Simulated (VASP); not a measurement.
Input of a VASP 6.6.1 run:

File POSCAR:

```
SrSi2Pd2
1.0
    4.9976810000      0.3535860000      0.4405580000
    0.3500050000      5.9363270000     -1.0196020000
    0.2835800000     -0.3547750000      3.4228670000
Si Sr Pd
2 1 2
Direct
    0.6694950000      0.9662900000      0.6124750000
    0.0724510000      0.5196250000      0.7907980000
    0.1198850000      0.1123640000      0.0560340000
    0.6241350000      0.4135140000      0.6243650000
    0.3370830000      0.7020850000      0.3177420000
```

File INCAR.step1:

```
SYSTEM = SrSi2Pd2
ALGO     = Normal         ! electronic algorithm
EDIFF    = 1E-4           ! SCF threshold, eV
ENCUT    = 520            ! plane-wave cutoff, eV
GGA      = PE             ! functional
ISMEAR   = -1             ! smearing method
LASPH    = .True.         ! aspherical terms in the spheres
LCHARG   = .False.        ! write CHGCAR
LREAL    = .False.        ! projectors in reciprocal space
LWAVE    = .True.         ! write WAVECAR
NBANDS   = 27             ! bands
NELM     = 80             ! most SCF steps
PREC     = Accurate       ! precision mode
SIGMA    = 0.091          ! smearing width, eV
```

The input INCAR.step2:

```
SYSTEM = SrSi2Pd2
ALGO     = Normal         ! electronic algorithm
EDIFF    = 1E-6           ! SCF threshold, eV
ENCUT    = 520            ! plane-wave cutoff, eV
ISIF     = 2              ! what is computed and relaxed
ISMEAR   = -1             ! smearing method
ISTART   = 1            
LASPH    = .True.         ! aspherical terms in the spheres
LCHARG   = .True.         ! write CHGCAR
LELF     = .True.         ! ELF
LMIXTAU  = .True.       
LREAL    = .False.        ! projectors in reciprocal space
LVHAR    = .True.       
LWAVE    = .False.        ! write WAVECAR
METAGGA  = R2SCAN         ! meta-GGA
NBANDS   = 27             ! bands
NELM     = 80             ! most SCF steps
PREC     = Accurate       ! precision mode
SIGMA    = 0.091          ! smearing width, eV
```

KPOINTS

```
Automatic mesh
0
Gamma
  4 3 6
  0.5 0 0.5
```

Potentials or basis: VASP PAW PBE potentials, release 64 (Si, Sr_sv, Pd).

The run is started by

```bash
$ cat potpaw_PBE.64/Si/POTCAR potpaw_PBE.64/Sr_sv/POTCAR potpaw_PBE.64/Pd/POTCAR > POTCAR
$ cp INCAR.step1 INCAR
$ mpirun -np 1 vasp_std > vasp.out
$ cp INCAR.step2 INCAR
$ mpirun -np 1 vasp_std > vasp.out
```

Task: Predict the largest force.

Result: 2.303 eV/Å.

Task: Estimate the band gap on the k mesh.

Result: Zero (bands 19 and 20 overlap by 1.24 eV).

Stress tensor (GPa, compression positive):
```
-3.07 -4.88 -5.23
-4.88  0.85  1.29
-5.23  1.29  5.35
```

Caveat: the k points lie up to 0.36 Å⁻¹ apart, too coarse for converged energies and pressures of a metal; the PAW data sets were made with another functional, which shifts forces and pressure a little.

The r2SCAN single point behind this (5 atoms in its input) took 4.5 min of wall time on one MPI rank of Intel Xeon Platinum 8259CL (Skylake/Cascade Lake). The host was shared, so the time is rough.
